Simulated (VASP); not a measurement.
## MgZnO2 (an interface model): single point with PBEsol

MgZnO2 (an interface model):

```xyz
12
Lattice="3.2299 0.0000 0.0000 -1.6150 2.7972 0.0000 0.0000 0.0000 15.9488" Properties=species:S:1:pos:R:3 pbc="T T T"
Zn    1.6150    0.9324    2.5996
Zn    1.6150    0.9324    7.8142
Zn    0.0000    1.8648    5.2069
Mg    1.6150    0.9324   13.1551
Mg    0.0000    1.8648   10.4461
Mg    0.0000    1.8648   15.8640
O     0.0000    1.8648    1.9683
O     0.0000    1.8648    7.1828
O     0.0000    1.8648   12.4990
O     1.6150    0.9324    4.5755
O     1.6150    0.9324    9.7900
O     1.6150    0.9324   15.2080
```

```
Program                : VASP 6.6.1
Task                   : single point
Functional             : PBEsol
Potentials or basis    : VASP PAW PBE potentials, release 64 (Zn, Mg, O)
Cutoff                 : 520 eV
k mesh                 : 6 × 6 × 1
Occupations            : fermi-dirac, width 0.05 eV
Spin                   : no spin polarisation
Dipole correction      : no
Further INCAR settings : ALGO = Normal; EDIFF = 1e-06; NBANDS = 51
```

The pressure is -1.0 GPa and the largest force is 0.659 eV/Å. The band gap on the k mesh is 1.25 eV.

Forces in eV/Å, atoms in the order of the input:
```
Zn   0.000  0.000  0.050
Zn   0.000  0.000  0.073
Zn   0.000  0.000 -0.035
Mg   0.000  0.000  0.241
Mg   0.000  0.000  0.009
Mg   0.000  0.000  0.212
O    0.000  0.000 -0.659
O    0.000  0.000  0.029
O    0.000  0.000 -0.235
O    0.000  0.000  0.023
O    0.000  0.000  0.560
O    0.000  0.000 -0.268
```

Stress tensor (GPa, compression positive):
```
 0.88  0.00  0.00
 0.00  0.88  0.00
 0.00  0.00 -4.65
```

Levels at points of the mesh, in eV from the valence-band top:
| k point | band 37 | band 38 | band 39 | band 40 | band 41 | band 42 |
| --- | --- | --- | --- | --- | --- | --- |
| (0.00, 0.00, 0.00) | -0.29 | 0.00 | 0.00 | 1.25 | 2.72 | 2.98 |
| (0.50, 0.00, 0.00) | -1.30 | -1.16 | -0.90 | 5.45 | 5.50 | 6.13 |

Wall time 70 s on 1 thread of Intel(R) Xeon(R) Processor (Emerald Rapids), on a shared host, peak memory 0.26 GiB.

Caveat: the PAW data sets were made with another functional, which shifts forces and pressure a little.
